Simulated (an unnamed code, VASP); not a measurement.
## Two plane-wave programs on GaN

```xyz
2
Lattice="0.0000 2.2535 2.2535 2.2535 0.0000 2.2535 2.2535 2.2535 0.0000" Properties=species:S:1:pos:R:3 pbc="T T T"
Ga    0.0000    0.0000    0.0000
N     1.1268    1.1268    1.1268
```

Alike in both runs: functional HF; dispersion D3(BJ); k mesh 5 × 5 × 5; occupations gaussian, width 0.1 eV; no spin polarisation.

|  | VASP | unnamed code |
| --- | --- | --- |
| version | VASP 6.6.1 | unnamed code |
| potentials or method | VASP PAW PBE potentials, release 64 (Ga_d, N) | unnamed-code PAW |
| plane-wave cutoff (eV) | 520 | 420 |
| valence electrons in the cell | 18 | 18 |
| task | single point | band structure |

The unnamed code gave:

* gap on the k mesh at the Fermi level (eV): 10.52
* least direct gap on the mesh (eV): 10.52
* pressure (GPa): -15.7

Question: Estimate VASP's values.

Answer: gap on the k mesh at the Fermi level (eV): 10.65; least direct gap on the mesh (eV): 10.65; pressure (GPa): -14.8.

VASP's potentials were made for PBE, not for HF.

The k mesh is coarse, so the values compare programs but aren't converged.

Time and hardware:

- unnamed code: 5.1 min of wall time on 2 threads of an Intel Xeon at 2.5 GHz (Skylake/Cascade Lake), started by `dft run input.yaml --threads 2 --pin off --max-ram 5632MiB --backend cpu --events-out ev --progress --plain --runs-dir out`.

Each time is that of a single run on a host shared with other jobs, which can slow it. A run may also have computed things that aren't shown. The unnamed code was a development build. These times show the scale of the cost.
